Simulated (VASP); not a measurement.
A run of VASP 6.6.1:

File INCAR:

```
PREC = Accurate
ENCUT = 520
EDIFF = 1E-7
ISMEAR = 0
SIGMA = 0.1
LREAL = False
LASPH = True
NELM = 60
ALGO = Normal
ISIF = 2
LWAVE = False
LCHARG = False
LDIPOL = True
IDIPOL = 3
DIPOL = 0.5 0.5 0.362
GGA = PE
NBANDS = 31
```

KPOINTS

```
regular mesh
0
Gamma
  10 10 1
```

The input POSCAR:

```
W3C
1.0
    2.7571643597      0.0000000000      0.0000000000
   -0.9190547866      2.5994794874      0.0000000000
    0.0000000000      0.0000000000     19.8562161029
W C
3 1
Direct
    0.5000000000      0.5000000000      0.2014482507
    0.0000000000      0.0000000000      0.3111437107
    0.5000000000      0.5000000000      0.4208362792
    0.5000000000      0.6666666667      0.5149236715
```

Potentials or basis: VASP PAW PBE potentials, release 64 (W_sv, C).

The run is started by

```console
$ cat potpaw_PBE.64/W_sv/POTCAR potpaw_PBE.64/C/POTCAR > POTCAR
$ mpirun -np 1 vasp_std > vasp.out
```

Hardware: 1 thread of Intel(R) Xeon(R) 6975P-C (Granite Rapids), with other jobs on the host.

Task: Estimate the wall time of this run.

Result: Wall time 10 min on 1 thread of Intel(R) Xeon(R) 6975P-C (Granite Rapids), on a shared host, peak memory 0.38 GiB. Counts: scf iterations 31, k points 52.
